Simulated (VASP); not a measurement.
A run of VASP 6.6.1 is set up as follows.

INCAR

```
SYSTEM = Sc12H
PREC = Accurate
ENCUT = 520
EDIFF = 1E-6
ISMEAR = 0
SIGMA = 0.05
LREAL = .False.
LASPH = .True.
NELM = 100
ALGO = Normal
ISIF = 2
LWAVE = .False.
LCHARG = .True.
LELF = .True.
LVHAR = .True.
NBANDS = 78
```

The input KPOINTS:

```
regular mesh
0
Gamma
  3 2 3
  0 0 0
```

File POSCAR:

```
Sc12H
1.0
    6.6200000000      0.0000000000      0.0000000000
   -4.9650000000      8.5996320000      0.0000000000
    0.0000000000      0.0000000000      5.2761400000
Sc H
12 1
Direct
    0.0016046885      0.0003766440     -0.0141618683
    0.1705218207      0.2255525585      0.5038279879
    0.0007612092      0.3321956102      0.0034216302
    0.1648687596      0.5537049725      0.5045502962
    0.0032567205      0.6684436032      0.0043840762
    0.1691848189      0.8883797586      0.5038867430
    0.5015217981     -0.0001791937      0.0040785498
    0.6670836432      0.2214788958      0.5025660805
    0.5012500207      0.3338521927      0.0029286562
    0.6697968152      0.5569705773      0.5041310504
    0.5007813259      0.6666123620      0.0057833947
    0.6655392067      0.8882460319      0.5047773562
    0.0021061762      0.0012881947      0.5993715102
```

Potentials or basis: VASP PAW LDA potentials, release 64 (Sc_sv, H).

The run is started by

```sh
$ cat potpaw_LDA.64/Sc_sv/POTCAR potpaw_LDA.64/H/POTCAR > POTCAR
$ mpirun -np 1 vasp_std > vasp.out
```

Task: Predict the band gap on the k mesh.

Result: Zero (an odd number of electrons rules out a gap without spin polarisation).

Task: Estimate the largest force.

Result: 0.017 eV/Å.

Task: Predict the pressure.

Result: -5.1 GPa.

Stress tensor (GPa, compression positive):
```
-4.68  0.00  0.00
 0.00 -4.67  0.02
 0.00  0.02 -6.08
```

Caveat: the k points lie up to 0.40 Å⁻¹ apart, too coarse for converged energies and pressures of a metal.

The LDA single point behind this (13 atoms in its input) took 9.2 min of wall time on one MPI rank of Intel Xeon (Emerald Rapids). The host was shared, so the time is rough.
